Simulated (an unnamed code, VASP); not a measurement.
# Si3As: VASP beside the unnamed code

```xyz
4
Lattice="0.0000 3.1816 3.1816 3.1816 0.0000 3.1816 3.1816 3.1816 0.0000" Properties=species:S:1:pos:R:3 pbc="T T T"
Si    1.5908    1.5908    1.5908
Si    3.1816    3.1816    3.1816
Si    4.7724    4.7724    4.7724
As    0.0000    0.0000    0.0000
```

Alike in both runs: functional PBE; k mesh 6 × 6 × 6; occupations gaussian, width 0.1 eV; no spin polarisation.

The unnamed code relaxed the structure, and its values are those at the end. VASP's run is a single point on that final structure, the one shown.

```csv
,VASP,unnamed code
version,VASP 6.6.1,unnamed code
potentials or method,"VASP PAW PBE potentials, release 64 (Si, As)","scalar-relativistic, plane waves, PAW"
plane-wave cutoff (eV),520,420
valence electrons in the cell,17,27
```

|  | VASP | unnamed code | unnamed code less VASP |
| --- | --- | --- | --- |
| gap on the k mesh at the Fermi level (eV) | none | none | - |
| pressure (GPa) | 0.1 | 0.0 | -0.07 |

A gap of «none» marks a metal or a gap that the smearing closes. VASP's potentials hold 17 valence electrons a cell and the unnamed code's 27, so a difference there can come from the potentials and not from the codes.

Time and hardware:

|  | VASP | unnamed code |
| --- | --- | --- |
| wall time | not given | 2.4 s |
| run on | 1 core | 1 thread |
| processor | AMD EPYC 9R45 (Zen 5) | AMD EPYC 9R45 (Zen 5) |
| launch command | `mpirun -np 1 vasp_std > vasp.out` | `dft run input.yaml --threads 1 --pin off --max-ram 2560MiB --backend cpu --events-out ev --progress --plain --runs-dir out` |

Each time is that of a single run on a host shared with other jobs, which can slow it. The unnamed code's time covers its whole relaxation, of 4 steps. The unnamed code was a development build. These times show the scale of the cost.
